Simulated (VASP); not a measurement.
# LiMg6Mo (P1) in VASP: notebook

Runs on LiMg6Mo. Level: BLYP. Tasks: single point.

All numbers are computed with VASP 6.6.1; they aren't measurements. Logs are shortened: lines on timing, memory, paths and dates and some standing lists are left out, and cuts for length are marked.

**1. The cell of the first run**

The typed cell holds 8 atoms: a = 4.237 Å, b = 6.139 Å, c = 6.212 Å, α = 87.01°, β = 89.64°, γ = 90.20°.

**2. Single point, BLYP**

INCAR reads:

```
  PREC = Accurate
  ENCUT = 520
  EDIFF = 1E-7
  ISMEAR = 1
  SIGMA = 0.1
  LREAL = False
  LASPH = True
  NELM = 60
  ALGO = Fast
  ISIF = 2
  LWAVE = False
  LCHARG = True
  GGA = B5
  ALDAX = 1.0
  AGGAX = 1.0
  AGGAC = 1.0
  ALDAC = 0.0
  LELF = True
  LVHAR = True
  NBANDS = 24
```

KPOINTS reads:

```
regular mesh
0
Gamma
  6 5 5
```

POSCAR reads:

```
LiMg6Mo
1.0
    4.2367680000     -0.0154190000      0.0042850000
   -0.0108060000      4.2250950000      4.4536170000
    0.0194330000     -4.2771420000      4.5043120000
Mo Mg Li
1 6 1
Direct
    0.0000000000      0.1226350000      0.1226350000
    0.5000000000      0.3540820000      0.3540820000
    0.5000000000      0.8929720000      0.8929720000
    0.5000000000      0.3674410000      0.8804880000
    0.5000000000      0.8804880000      0.3674410000
    0.0000000000      0.1282850000      0.6225930000
    0.0000000000      0.6225930000      0.1282850000
    0.0000000000      0.6315080000      0.6315080000
```

Potentials or basis: VASP PAW PBE potentials, release 64 (Mo_sv, Mg, Li_sv).

Launch:

```bash
cat potpaw_PBE.64/Mo_sv/POTCAR potpaw_PBE.64/Mg/POTCAR potpaw_PBE.64/Li_sv/POTCAR > POTCAR
mpirun -np 1 vasp_std > vasp.out
```

OUTCAR:

```text
PREC = Accurate
   ENCUT = 520
   EDIFF = 1E-7
   ISMEAR = 1
   LREAL = False
   LASPH = True
   NELM = 60
   ISIF = 2
   GGA = B5

 ion  position               nearest neighbor table
   1  0.000  0.123  0.123-   3 2.95   4 2.95   5 2.95   3 2.96   2 2.96   2 2.97   4 2.97   5 2.97
                             7 3.07   7 3.07   6 3.10   6 3.11
   2  0.500  0.354  0.354-   5 2.90   4 2.94   1 2.96   1 2.97   7 2.98   6 2.98   7 3.00   6 3.00
                             5 3.24   4 3.28
   3  0.500  0.893  0.893-   4 2.91   5 2.94   1 2.95   1 2.96   7 3.01   6 3.01   7 3.03   6 3.03
                             4 3.23   5 3.27
   4  0.500  0.367  0.880-   3 2.91   2 2.94   1 2.95   1 2.97   8 3.03   8 3.05   6 3.07   6 3.08
                             7 3.09   7 3.10   3 3.23   2 3.28
   5  0.500  0.880  0.367-   2 2.90   3 2.94   1 2.95   1 2.97   8 3.03   8 3.05   7 3.07   7 3.08
                             6 3.09   6 3.10   2 3.24   3 3.27
   6  0.000  0.128  0.623-   2 2.98   2 3.00   3 3.01   3 3.03   8 3.05   4 3.07   4 3.08   5 3.09
                             8 3.09   5 3.10   1 3.10   1 3.11
   7  0.000  0.623  0.128-   2 2.98   2 3.00   3 3.01   3 3.03   1 3.07   5 3.07   1 3.07   5 3.08
                             8 3.08   4 3.09   4 3.10   8 3.13
   8  0.000  0.632  0.632-   4 3.03   5 3.03   6 3.05   4 3.05   5 3.05   7 3.08   6 3.09   7 3.13

  LATTYP: Found a triclinic cell.
 ALAT       =     7.4965619074
 B/A-ratio  =     0.5651655087
 C/A-ratio  =     0.8188970834
 COS(alpha) =     0.0035312517
 COS(beta)  =     0.0452140660
 COS(gamma) =     0.5598891911

  Lattice vectors:

 A1 = (   4.2173350000,   4.2617230000,  -4.5000270000)
 A2 = (   4.2367680000,  -0.0154190000,   0.0042850000)
 A3 = (   0.0108060000,  -4.2250950000,  -4.4536170000)

Analysis of symmetry for initial positions (statically):
=====================================================================
 Subroutine PRICEL returns:
 Original cell was already a primitive cell.

 Routine SETGRP: Setting up the symmetry group for a
 triclinic supercell.

 Subroutine GETGRP returns: Found  1 space group operations
 (whereof  1 operations were pure point group operations)
 out of a pool of  2 trial point group operations.

The static configuration has the point symmetry C_1 .

Analysis of symmetry for dynamics (positions and initial velocities):
=====================================================================
 Subroutine PRICEL returns:
 Original cell was already a primitive cell.

 Routine SETGRP: Setting up the symmetry group for a
 triclinic supercell.

 Subroutine GETGRP returns: Found  1 space group operations
 (whereof  1 operations were pure point group operations)
 out of a pool of  2 trial point group operations.

The dynamic configuration has the point symmetry C_1 .

 Subroutine INISYM returns: Found  1 space group operations
 (whereof  1 operations are pure point group operations),
 and found     1 'primitive' translations

----------------------------------------------------------------------------------------

                                     Primitive cell

  volume of cell :     161.3335

  direct lattice vectors                    reciprocal lattice vectors
     4.236768000 -0.015419000  0.004285000     0.236032248  0.000838144 -0.000222443
    -0.010806000  4.225095000  4.453617000     0.000316887  0.118286945  0.112319906
     0.019433000 -4.277142000  4.504312000    -0.000537860 -0.116956450  0.110953928

  length of vectors
     4.236798224  6.138912682  6.211533460     0.236033841  0.163118555  0.161213754

  position of ions in fractional coordinates (direct lattice)
     0.000000000  0.122635000  0.122635000
     0.500000000  0.354082000  0.354082000
     0.500000000  0.892972000  0.892972000
     0.500000000  0.367441000  0.880488000
     0.500000000  0.880488000  0.367441000
     1.000000000  0.128285000  0.622593000
     0.000000000  0.622593000  0.128285000
     0.000000000  0.631508000  0.631508000

  ion indices of the primitive-cell ions
   primitive index   ion index
                 1           1
                 2           2
                 3           3
                 4           4
                 5           5
                 6           6
                 7           7
                 8           8

----------------------------------------------------------------------------------------

 KPOINTS: regular mesh

Automatic generation of k-mesh.
 Grid dimensions read from file:
 generate k-points for:    6    5    5

 Generating k-lattice:

  Cartesian coordinates                     Fractional coordinates (reciprocal lattice)
     0.039338708  0.000139691 -0.000037074     0.166666667 -0.000000000  0.000000000
     0.000063377  0.023657389  0.022463981     0.000000000  0.200000000  0.000000000
    -0.000107572 -0.023391290  0.022190786     0.000000000  0.000000000  0.200000000

  Length of vectors
     0.039338974  0.032623711  0.032242751

  Shift w.r.t. Gamma in fractional coordinates (k-lattice)
     0.000000000  0.000000000  0.000000000

 Subroutine IBZKPT returns following result:
 ===========================================

 Found     76 irreducible k-points:

 Following reciprocal coordinates:
            Coordinates               Weight
  0.000000  0.000000  0.000000      1.000000
  0.166667 -0.000000  0.000000      2.000000
  0.333333 -0.000000  0.000000      2.000000
  0.500000 -0.000000 -0.000000      1.000000
 -0.000000  0.200000  0.000000      2.000000
  0.166667  0.200000  0.000000      2.000000
[... 16 lines left out ...]
 -0.000000  0.200000  0.200000      2.000000
  0.166667  0.200000  0.200000      2.000000
 [... further k-points ...]
   k-points           NKPTS =     76   k-points in BZ     NKDIM =     76   number of bands    NBANDS=     24
   number of dos      NEDOS =    301   number of ions     NIONS =      8
   total plane-waves  NPLWV =  73728
   dimension x,y,z NGX =    32 NGY =   48 NGZ =   48
   dimension x,y,z NGXF=    64 NGYF=   96 NGZF=   96
   ions per type =               1   6   1
   NGX,Y,Z   is equivalent  to a cutoff of  12.56, 13.00, 12.85 a.u.
   NGXF,Y,Z  is equivalent  to a cutoff of  25.11, 26.00, 25.69 a.u.
 SYSTEM =  unknown system
   PREC   = accura    normal or accurate (medium, high low for compatibility)
   ISTART =      0    job   : 0-new  1-cont  2-samecut
   ICHARG =      2    charge: 1-file 2-atom 10-const
   ISPIN  =      1    spin polarized calculation?
   LNONCOLLINEAR =      F non collinear calculations
   LSORBIT =      F    spin-orbit coupling
   LASPH  =      T    aspherical Exc in radial PAW
   ENCUT  =  520.0 eV  38.22 Ry    6.18 a.u.   7.88 11.41 11.55*2*pi/ulx,y,z
   NELM   =     60;   NELMIN=  2; NELMDL= -5     # of ELM steps
   EDIFF  = 0.1E-06   stopping-criterion for ELM
   LREAL  =      F    real-space projection
   EDIFFG = 0.1E-05   stopping-criterion for IOM
   NSW    =      0    number of steps for IOM
   IBRION =     -1    ionic relax: 0-MD 1-quasi-New 2-CG
   NFREE  =      0    steps in history (QN), initial steepest desc. (CG)
   ISIF   =      2    stress and relaxation
   ISYM   =      2    0-nonsym 1-usesym 2-fastsym
   POTIM  = 0.5000    time-step for ionic-motion
   TEBEG  =    0.0;   TEEND  =   0.0 temperature during run
   PSTRESS=    0.0 pullay stress
   NELECT =      29.0000    total number of electrons
   NUPDOWN=      -1.0000    fix difference up-down
   EMIN   =  10.00;   EMAX   =-10.00  energy-range for DOS
   EFERMI =   0.00;   METHOD = LEGACY
   ISMEAR =     1;   SIGMA  =   0.10  broadening in eV -4-tet -1-fermi 0-gaus
   EFERMI_NEDOS =   21; number of points for ismear=-14 and -15
   IALGO  =     68    algorithm
   IMIX   =      4    mixing-type and parameters
     AMIX     =   0.40;   BMIX     =  1.00
     AMIX_MAG =   1.60;   BMIX_MAG =  1.00
  volume/ion in A,a.u.               =      20.17       136.09
  Fermi-wavevector in a.u.,A,eV,Ry     =   0.923916  1.745949 11.614226  0.853622
  Thomas-Fermi vector in A             =   2.049605
   LORBIT       =      0    0 simple, 1 ext, 2 COOP (PROOUT), +10 PAW based schemes
   GGA     = B5    functional components
   LHFCALC =     F    Hartree Fock is set to
   AEXX    =    0.0000 exact exchange contribution
   IVDW    =     0    specifies the selected vdW correction
   LEPSILON=     F    determine dielectric tensor
   LRPA    =     F    only Hartree local field effects (RPA)
 non-spin polarized calculation
 RMM-DIIS sequential band-by-band and
 Methfessel and Paxton  Order N= 1 SIGMA  =   0.10
  energy-cutoff  :      520.00
  volume of cell :      161.33
 maximum number of plane-waves:      4373
   NGX = 15   NGY = 23   NGZ = 23

 number of electron      28.9999993 magnetization

 Free energy of the ion-electron system (eV)
  ---------------------------------------------------
  ext. energy  EPLUGINS =         0.00000000
  ---------------------------------------------------
  free energy    TOTEN  =       -14.81838629 eV

  energy without entropy =      -14.81831482  energy(sigma->0) =      -14.81836247

 E-fermi :   3.8678     XC(G=0):  -8.5855

 val. band max:        3.8652829452   @ k =  -0.0000   0.2000   0.0000
 cond. band min:       3.8720915953   @ k =   0.5000  -0.4000   0.4000
 fundamental gap:      0.0068086502
 Fermi energy:         3.8678102178

 k-point     1 :       0.0000    0.0000    0.0000
  band No.  band energies     occupation
      1     -56.1786      2.00000
      2     -43.5948      2.00000
      3     -30.4215      2.00000
      4     -30.3798      2.00000
      5     -30.3664      2.00000
      6      -2.7955      2.00000
[... 16 lines left out ...]
     23       8.8163      0.00000
     24       9.2941      0.00000

 k-point     2 :       0.1667   -0.0000    0.0000
  band No.  band energies     occupation
      1     -56.1785      2.00000
      2     -43.5948      2.00000
      3     -30.4238      2.00000
      4     -30.3797      2.00000
      5     -30.3663      2.00000
      6      -2.5575      2.00000
[... 586 lines left out ...]
 k-point    24 :       0.1667    0.2000    0.2000
  band No.  band energies     occupation
      1     -56.1785      2.00000
      2     -43.5948      2.00000
      3     -30.4239      2.00000
      4     -30.3797      2.00000
      5     -30.3663      2.00000
      6      -2.2662      2.00000
[... 16 lines left out ...]
     23       8.3881      0.00000
     24       8.6803      0.00000

 [... further k-points ...]

------------------------ aborting loop because EDIFF is reached ----------------------------------------

  FORCE on cell =-STRESS in cart. coord.  units (eV):
  Direction    XX          YY          ZZ          XY          YZ          ZX
  --------------------------------------------------------------------------------------
  -------------------------------------------------------------------------------------
  Total        2.2720851      0.5582491     -0.4055282      0.3618027      0.4915087     -0.0841688
  in kB       22.5637217      5.5438841     -4.0272372      3.5930064      4.8810956     -0.8358673
  external PRESSURE =       8.0267895 kB  Pullay stress =       0.0000000 kB

 VOLUME and BASIS-vectors are now :
 -----------------------------------------------------------------------------
  energy-cutoff  :      520.00
  volume of cell :      161.33
      direct lattice vectors                 reciprocal lattice vectors
     4.236768000 -0.015419000  0.004285000     0.236032248  0.000838144 -0.000222443
    -0.010806000  4.225095000  4.453617000     0.000316887  0.118286945  0.112319906
     0.019433000 -4.277142000  4.504312000    -0.000537860 -0.116956450  0.110953928

 POSITION                                       TOTAL-FORCE (eV/Angst)
 -----------------------------------------------------------------------------------
      0.00106     -0.00638      1.09856        -0.000318      0.000218      0.033836
      2.12144     -0.02614      3.17398        -0.001417      0.016744     -0.052268
      2.12609     -0.05419      8.00132         0.001356     -0.016767      0.064121
      2.13152     -2.22121      5.60458         0.001407     -0.039384      0.029071
      2.11601      2.14084      5.57857        -0.001881      0.038059     -0.007109
      0.01071     -2.12090      3.37569        -0.001559     -0.036512     -0.009474
     -0.00423      2.08182      3.35063         0.001850      0.039444     -0.012492
      0.00545     -0.03287      5.65700         0.000563     -0.001803     -0.045685
 -----------------------------------------------------------------------------------
    total drift:                               -0.000009      0.000223      0.000119

  FREE ENERGIE OF THE ION-ELECTRON SYSTEM (eV)
  ---------------------------------------------------
  free  energy   TOTEN  =       -14.8183862868 eV

  energy  without entropy=      -14.8183148243  energy(sigma->0) =      -14.81836247
```

Run time: 5.1 min. Hardware: 1 thread of Intel Xeon 6975P-C (Granite Rapids), shared host; peak memory 0.45 GiB.

Results:

```
Free energy            : -14.8184 eV
Largest force          : 0.066 eV/Å
Band gap on the k mesh : zero (an odd number of electrons rules out a gap without spin polarisation)
```

Forces in eV/Å, atoms in the order of the input:
```
Mo   0.000  0.000  0.034
Mg  -0.001  0.017 -0.052
Mg   0.001 -0.017  0.064
Mg   0.001 -0.039  0.029
Mg  -0.002  0.038 -0.007
Mg  -0.002 -0.037 -0.009
Mg   0.002  0.039 -0.012
Li   0.001 -0.002 -0.046
```

Caveat: the cutoff is under 1.25 times the usual one of these potentials, so pressure, stress and relaxed cells hold a basis-set (Pulay) error; the PAW data sets were made with another functional, which shifts forces and pressure a little.

**3. Single point, BLYP**

This run uses another cell than the first one, of 20.57 Å³/atom.

INCAR reads:

```
SYSTEM = LiMg6Mo
  PREC = Accurate
  ENCUT = 520
  EDIFF = 1E-7
  ISMEAR = 1
  SIGMA = 0.1
  LREAL = .False.
  LASPH = .True.
  NELM = 100
  ALGO = Fast
  ISIF = 2
  LWAVE = .False.
  LCHARG = .False.
  GGA = B5
  ALDAX = 1.0
  AGGAX = 1.0
  AGGAC = 1.0
  ALDAC = 0.0
  NBANDS = 24
```

KPOINTS reads:

```
Automatic mesh
0
Gamma
  6 5 5
  0 0 0
```

Changes to POSCAR since step 2:

```diff
@@ -2,5 +2,5 @@
 1.0
-    4.2367680000     -0.0154190000      0.0042850000
-   -0.0108060000      4.2250950000      4.4536170000
-    0.0194330000     -4.2771420000      4.5043120000
+    4.2648268839     -0.0155211156      0.0043133783
+   -0.0108775650      4.2530765770      4.4831120119
+    0.0195616991     -4.3054682692      4.5341427501
 Mo Mg Li
```

Potentials or basis: VASP PAW PBE potentials, release 64 (Mo_sv, Mg, Li_sv).

Launch:

```bash
cat potpaw_PBE.64/Mo_sv/POTCAR potpaw_PBE.64/Mg/POTCAR potpaw_PBE.64/Li_sv/POTCAR > POTCAR
mpirun -np 1 vasp_std > vasp.out
```

OUTCAR:

```text
SYSTEM = LiMg6Mo
   PREC = Accurate
   ENCUT = 520
   EDIFF = 1E-7
   ISMEAR = 1
   LREAL = .False.
   LASPH = .True.
   NELM = 100
   ISIF = 2
   GGA = B5

 ion  position               nearest neighbor table
   1  0.000  0.123  0.123-   3 2.97   4 2.97   5 2.97   3 2.98   2 2.98   2 2.99   4 2.99   5 2.99
                             7 3.09   7 3.09   6 3.12   6 3.13
   2  0.500  0.354  0.354-   5 2.92   4 2.96   1 2.98   1 2.99   7 3.00   6 3.00   7 3.02   6 3.02
                             5 3.26   4 3.30
   3  0.500  0.893  0.893-   4 2.93   5 2.96   1 2.97   1 2.98   7 3.03   6 3.03   7 3.05   6 3.05
                             4 3.25   5 3.29
   4  0.500  0.367  0.880-   3 2.93   2 2.96   1 2.97   1 2.99   8 3.05   8 3.07   6 3.09   6 3.10
[... 874 lines left out ...]
  in kB       12.3080456     -3.7577707    -13.0712911      3.3921098      4.6208201     -0.7840635
  external PRESSURE =      -1.5070054 kB  Pullay stress =       0.0000000 kB

 VOLUME and BASIS-vectors are now :
 -----------------------------------------------------------------------------
  energy-cutoff  :      520.00
  volume of cell :      164.56
      direct lattice vectors                 reciprocal lattice vectors
     4.264826884 -0.015521116  0.004313378     0.234479360  0.000832630 -0.000220979
    -0.010877565  4.253076577  4.483112012     0.000314802  0.117508719  0.111580938
     0.019561699 -4.305468269  4.534142750    -0.000534322 -0.116186977  0.110223947

 POSITION                                       TOTAL-FORCE (eV/Angst)
 -----------------------------------------------------------------------------------
      0.00106     -0.00643      1.10583        -0.000349      0.000144      0.033593
      2.13549     -0.02631      3.19500        -0.001203      0.016231     -0.100650
      2.14017     -0.05454      8.05431         0.001161     -0.016227      0.111973
      2.14564     -2.23592      5.64169         0.000547     -0.090080      0.027480
      2.13002      2.15502      5.61551        -0.000991      0.088815     -0.007450
      0.01078     -2.13495      3.39804        -0.001500     -0.036025     -0.009510
     -0.00426      2.09561      3.37282         0.001779      0.038848     -0.012352
      0.00548     -0.03309      5.69447         0.000557     -0.001706     -0.043084
 -----------------------------------------------------------------------------------
    total drift:                               -0.000063      0.000166     -0.000136

  FREE ENERGIE OF THE ION-ELECTRON SYSTEM (eV)
  ---------------------------------------------------
  free  energy   TOTEN  =       -14.8253834443 eV

  energy  without entropy=      -14.8253250169  energy(sigma->0) =      -14.82536397
```

Wall time 4.1 min (1 thread of Intel Xeon 6975P-C (Granite Rapids), shared host); peak memory 0.44 GiB.

Results:

```yaml
Free_energy: -14.8254 eV
Largest_force: 0.113 eV/Å
Band_gap_on_the_k_mesh: zero (an odd number of electrons rules out a gap without spin polarisation)
```

Forces on the atoms (eV/Å):
```
Mo   0.000  0.000  0.034
Mg  -0.001  0.016 -0.101
Mg   0.001 -0.016  0.112
Mg   0.001 -0.090  0.027
Mg  -0.001  0.089 -0.007
Mg  -0.002 -0.036 -0.010
Mg   0.002  0.039 -0.012
Li   0.001 -0.002 -0.043
```

Caveat: the cutoff is under 1.25 times the usual one of these potentials, so pressure, stress and relaxed cells hold a basis-set (Pulay) error; the PAW data sets were made with another functional, which shifts forces and pressure a little.
